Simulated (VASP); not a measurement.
Here is a VASP 6.6.1 calculation.

INCAR

```
SYSTEM = Fe
PREC = Accurate ; ENCUT = 520
EDIFF = 1E-6 ; ISMEAR = -1
SIGMA = 0.1 ; LREAL = .FALSE.
LASPH = .TRUE. ; NELM = 100
ALGO = Normal ; ISIF = 2
LWAVE = .FALSE. ; LCHARG = .TRUE.
GGA = RE ; LELF = .TRUE.
LVHAR = .TRUE. ; NBANDS = 10
```

File KPOINTS:

```
Automatic mesh
0
G
  17 17 17
  0 0 0
```

File POSCAR:

```
Fe
1.0
    0.0000000000      1.6868336606      1.6868336606
    1.6868336606      0.0000000000      1.6868336606
    1.6868336606      1.6868336606      0.0000000000
Fe
1
Direct
    0.0000000000      0.0000000000      0.0000000000
```

Potentials or basis: VASP PAW PBE potentials, release 64 (Fe).

Launch:

```bash
$ cat potpaw_PBE.64/Fe/POTCAR > POTCAR
$ mpirun -np 1 vasp_std > vasp.out
```

Problem. Estimate the pressure.

Solution. 26.4 GPa.

Problem. Estimate the band gap on the k mesh.

Solution. Zero (band 4 reaches 9.00 eV, above the bottom of band 5 at 6.81 eV).

Caveat: the PAW data sets were made with another functional, which shifts forces and pressure a little; the run has no spin polarisation. Spin polarisation is off, so any magnetic state and its effect on volume and gap are missing.

Timing: the revPBE single point behind this took 7.8 s on one MPI rank of Intel Xeon Platinum 8559C (Emerald Rapids). The host was shared with other jobs.
